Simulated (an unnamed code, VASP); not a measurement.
**YLu2F3 in VASP and in the unnamed code**

INCAR

```
PREC = Accurate
ENCUT = 600
EDIFF = 1E-6
ISMEAR = 0
SIGMA = 0.1
LREAL = F
LASPH = T
NELM = 80
ALGO = Normal
ISIF = 3
LWAVE = F
LCHARG = F
GGA = PE
IBRION = 2
NSW = 90
EDIFFG = -0.04
```

KPOINTS

```
regular mesh
0
Gamma
  4 4 4
```

The input POSCAR:

```
YLu2F3
1.0
    4.3864670500      0.0000000000      0.0000000000
    0.0000000000      4.3864670500      0.0000000000
    0.0000000000      0.0000000000      6.2466555800
Y Lu F
1 2 3
Direct
    0.0000000000      0.0000000000      0.5000000000
    0.0000000000      0.5000000000      0.2679100000
    0.5000000000      0.0000000000      0.7320900000
    0.5000000000      0.5000000000      0.0000000000
    0.0000000000      0.0000000000      0.0000000000
    0.5000000000      0.5000000000      0.5000000000
```

Input for the unnamed code:

```yaml
crystal:
  lattice:
    - [4.38646705, 0.0, 0.0]
    - [0.0, 4.38646705, 0.0]
    - [0.0, 0.0, 6.24665558]
  atoms:
    - { symbol: "Y", position: [0.0, 0.0, 0.5] }
    - { symbol: Lu, position: [0.0, 0.5, 0.26791] }
    - { symbol: Lu, position: [0.5, 0.0, 0.73209] }
    - { symbol: F, position: [0.5, 0.5, 0.0] }
    - { symbol: F, position: [0.0, 0.0, 0.0] }
    - { symbol: F, position: [0.5, 0.5, 0.5] }
basis:
  ecutwfc: 420
kpoints:
  mp_grid: { grid: [4, 4, 4] }
hamiltonian:
  xc: pbe
scf:
  occupations: { method: gaussian, width: 0.1 }
  lower_state_search: "off"
output:
  forces: true
  stress: true
  eigenvalues: true
relax:
  adjacent_minimum: "off"
  f_tol: 0.04
  max_steps: 70
  cell: { stress_tol: 0.4 }
```

Change from the starting cell: species swapped into the Li3MnAs2 type (P-4m2, No. 115).

Alike in both runs: task relaxation of cell and atoms; functional PBE; k mesh 4 × 4 × 4; occupations gaussian, width 0.1 eV; no spin polarisation.

|  | VASP | unnamed code |
| --- | --- | --- |
| version | VASP 6.6.1 | unnamed code |
| potentials or method | VASP PAW PBE potentials, release 64 (Y_sv, Lu, F) | scalar-relativistic, plane waves, PAW |
| plane-wave cutoff (eV) | 600 | 420 |
| valence electrons in the cell | 82 | 82 |

VASP gave:

```
gap on the k mesh at the Fermi level, each at its own relaxed structure (eV)  : none
relaxed volume (Å³/atom)                                                      : 20.27
relaxed length of the cell vector where the two differ most in proportion (Å) : 5.643
```

Task: What did the unnamed code give for the same quantities?

Result: gap on the k mesh at the Fermi level, each at its own relaxed structure (eV): none; relaxed volume (Å³/atom): 19.65; relaxed length of the cell vector where the two differ most in proportion (Å): 9.539.

A gap of «none» marks a metal or a gap that the smearing closes. One of these differences is far larger than is usual between the two programs; its cause wasn't traced.

Neither program's run includes spin-orbit coupling.

Run times:

|  | VASP | unnamed code |
| --- | --- | --- |
| wall time | not given | 7.6 min |
| run on | 1 core | 1 thread |
| processor | Intel Xeon 6975P-C (Granite Rapids) | Arm Neoverse V1 |
| launch command | `mpirun -np 1 vasp_std > vasp.out` | `dft run input.yaml --threads 1 --pin off --max-ram 2560MiB --backend cpu --events-out ev --progress --plain --runs-dir out` |

Each run was timed once on a shared host, so it is rough. The unnamed code's time covers its whole relaxation, of 24 steps. The unnamed code was a development build.
